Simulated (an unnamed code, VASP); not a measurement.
# One calculation of AlN, two programs

INCAR

```
  ALGO = Normal
  EDIFF = 1E-6
  ENCUT = 520
  GGA = PE
  ISIF = 2
  ISMEAR = 0
  LASPH = T
  LCHARG = F
  LREAL = F
  LWAVE = F
  NBANDS = 26
  NELM = 60
  PREC = Accurate
  SIGMA = 0.05
```

The input KPOINTS:

```
k-points
0
Gamma
  8 8 3
```

Contents of POSCAR:

```
AlN
1.0
   -3.1302395629      0.0000000000      0.0000000000
   -1.5651197814     -2.7108669814      0.0000000000
   -1.2520958252      0.0000000000     10.0359593112
Al N
4 4
Direct
   -0.0285124101      0.3333333333      0.9046143587
    0.1714875899      0.3333333333      0.4046143587
    0.6048209232      0.6666666667      0.1546143587
    0.4048209232      0.6666666667      0.6546143587
    0.2951790768      0.3333333333      0.0953856413
    0.0951790768      0.3333333333      0.5953856413
    0.5285124101      0.6666666667      0.3453856413
    0.3285124101      0.6666666667      0.8453856413
```

Input for the unnamed code:

```yaml
crystal:
  lattice:
    - [-3.1302395629, 0.0, 0.0]
    - [-1.5651197814, -2.7108669814, 0.0]
    - [-1.2520958252, 0.0, 10.0359593112]
  atoms:
    - { symbol: Al, position: [-0.0285124101, 0.3333333333, 0.9046143587] }
    - { symbol: Al, position: [0.1714875899, 0.3333333333, 0.4046143587] }
    - { symbol: Al, position: [0.6048209232, 0.6666666667, 0.1546143587] }
    - { symbol: Al, position: [0.4048209232, 0.6666666667, 0.6546143587] }
    - { symbol: "N", position: [0.2951790768, 0.3333333333, 0.0953856413] }
    - { symbol: "N", position: [0.0951790768, 0.3333333333, 0.5953856413] }
    - { symbol: "N", position: [0.5285124101, 0.6666666667, 0.3453856413] }
    - { symbol: "N", position: [0.3285124101, 0.6666666667, 0.8453856413] }
basis:
  ecutwfc: 420
kpoints:
  mp_grid: { grid: [8, 8, 3] }
hamiltonian:
  xc: pbe
scf:
  occupations: { method: gaussian, width: 0.05 }
output:
  forces: true
  stress: true
  eigenvalues: true
```

Alike in both runs: task single point; functional PBE; k mesh 8 × 8 × 3; occupations gaussian, width 0.05 eV; no spin polarisation.

```csv
,VASP,unnamed code
version,VASP 6.6.1,unnamed code
potentials or method,"VASP PAW PBE potentials, release 64 (Al, N)","scalar-relativistic, plane waves, PAW"
plane-wave cutoff (eV),520,420
valence electrons in the cell,32,32
```

|  | VASP | unnamed code | unnamed code less VASP |
| --- | --- | --- | --- |
| gap on the k mesh at the Fermi level (eV) | 3.09 | 3.08 | -0.005 |
| least direct gap on the mesh (eV) | 3.09 | 3.08 | -0.005 |
| pressure (GPa) | -1.4 | -1.1 | +0.26 |
| traceless stress, the component that is largest in VASP (GPa) | -7.38 | -7.36 | +0.025 |
| rms of the force components (eV/Å) | 0.415 | 0.416 | +0.0009 |

Atom by atom the forces differ by 0.003 eV/Å (rms over components). The functional is the same, so the differences come from potentials, cutoffs and numerics.

Time and hardware:

- unnamed code: 3.6 s of wall time on 2 threads of an Intel Xeon Platinum 8581C (Emerald Rapids), started by `dft run input.yaml --threads 2 --pin off --max-ram 5120MiB --backend cpu --events-out ev --progress --plain --runs-dir out`.

Each run was timed once on a host shared with other jobs, which can slow it. A run may also have computed things that aren't shown. The unnamed code was a development build.
